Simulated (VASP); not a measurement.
**B18N18O (a cell with a defect): single point with PBE**

B18N18O (a cell with a defect):

```
B N O
1.0
     7.46503    0.00000    0.00000
    -3.73252    6.46491    0.00000
     0.00000    0.00000    6.49548
B N O
18 18 1
Direct
  0.12857 0.21854 0.24555
  0.21530 0.11905 0.74387
  0.12921 0.54736 0.24890
  0.21477 0.45226 0.79440
  0.12641 0.88211 0.23753
  0.21257 0.78329 0.76258
  0.46252 0.21760 0.21261
  0.54397 0.11926 0.73674
  0.47260 0.54681 0.29693
  0.53986 0.46699 0.69823
  0.46216 0.88125 0.23309
  0.54168 0.77868 0.78689
  0.79400 0.21581 0.22650
  0.87845 0.11580 0.75773
  0.79118 0.54601 0.21155
  0.87761 0.45178 0.75620
  0.79158 0.88227 0.22947
  0.87916 0.78190 0.75964
  0.10188 0.22828 0.76350
  0.23819 0.10475 0.23499
  0.10061 0.56159 0.77628
  0.23690 0.43657 0.26718
  0.10291 0.89549 0.75246
  0.23806 0.77135 0.24641
  0.43360 0.22911 0.71543
  0.57203 0.10404 0.21829
  0.43001 0.56072 0.82882
  0.57282 0.43379 0.19162
  0.43468 0.89520 0.76099
  0.57289 0.77469 0.23138
  0.76783 0.22776 0.74418
  0.90539 0.10565 0.23491
  0.77049 0.56283 0.75172
  0.90600 0.43761 0.22698
  0.76719 0.89346 0.76750
  0.90388 0.77058 0.22911
  0.53204 0.55541 0.50495
```

* Program: VASP 6.6.1
* Task: single point
* Functional: PBE
* Potentials or basis: VASP PAW PBE potentials, release 64 (B, N, O)
* Cutoff: 520 eV
* k mesh: 1 × 1 × 1
* Occupations: fermi-dirac, width 0.01 eV
* Spin: no spin polarisation
* Dipole correction: no
* Charge: -2
* Further INCAR settings: LREAL = Auto; ALGO = Normal; EDIFF = 1e-06; NBANDS = 99; NELECT = 152.0

The largest force is 0.137 eV/Å.

Forces on the atoms (eV/Å):
```
B    0.011 -0.010 -0.009
B   -0.011  0.018  0.004
B    0.011 -0.011 -0.008
B   -0.019  0.006 -0.006
B    0.004 -0.013  0.003
B   -0.015  0.020  0.024
B    0.005 -0.008 -0.029
B   -0.005  0.030  0.032
B   -0.027  0.006 -0.096
B    0.012  0.007  0.042
B    0.009 -0.021  0.007
B   -0.020  0.060  0.092
B    0.009 -0.021  0.004
B   -0.007  0.023  0.003
B    0.004 -0.010 -0.034
B   -0.013  0.012 -0.002
B    0.006 -0.020  0.003
B   -0.016  0.020  0.004
N   -0.008  0.019 -0.016
N    0.008 -0.016 -0.016
N   -0.006  0.016  0.005
N    0.005 -0.014 -0.032
N   -0.017  0.014  0.008
N    0.008 -0.012  0.009
N   -0.004  0.018  0.031
N    0.003 -0.013 -0.005
N    0.006  0.020 -0.027
N    0.004 -0.022 -0.092
N   -0.007  0.018  0.075
N    0.000 -0.016  0.021
N   -0.006  0.015  0.005
N    0.003 -0.012  0.000
N   -0.013  0.006  0.002
N    0.004 -0.003 -0.007
N   -0.013  0.008  0.023
N    0.007 -0.014 -0.009
O    0.089 -0.104 -0.009
```

Levels at points of the mesh, in eV from the Fermi level:
```tsv
k point	band 72	band 73	band 74	band 75	band 76	band 77	band 78	band 79	band 80	band 81
(0.00, 0.00, 0.00)	-1.63	-1.54	-1.36	-1.10	-0.31	2.88	3.42	3.60	3.89	4.10
```

Wall time 79 s on 1 thread of Intel(R) Xeon(R) Processor (Emerald Rapids) (shared host), peak memory 0.36 GiB.

Caveat: the k points lie up to 0.97 Å⁻¹ apart, too coarse for converged energies, forces and pressures; the cell carries a net charge on a neutralising background, which shifts energy and pressure; the cell is charged against a uniform background, so pressure and absolute levels hang on convention.
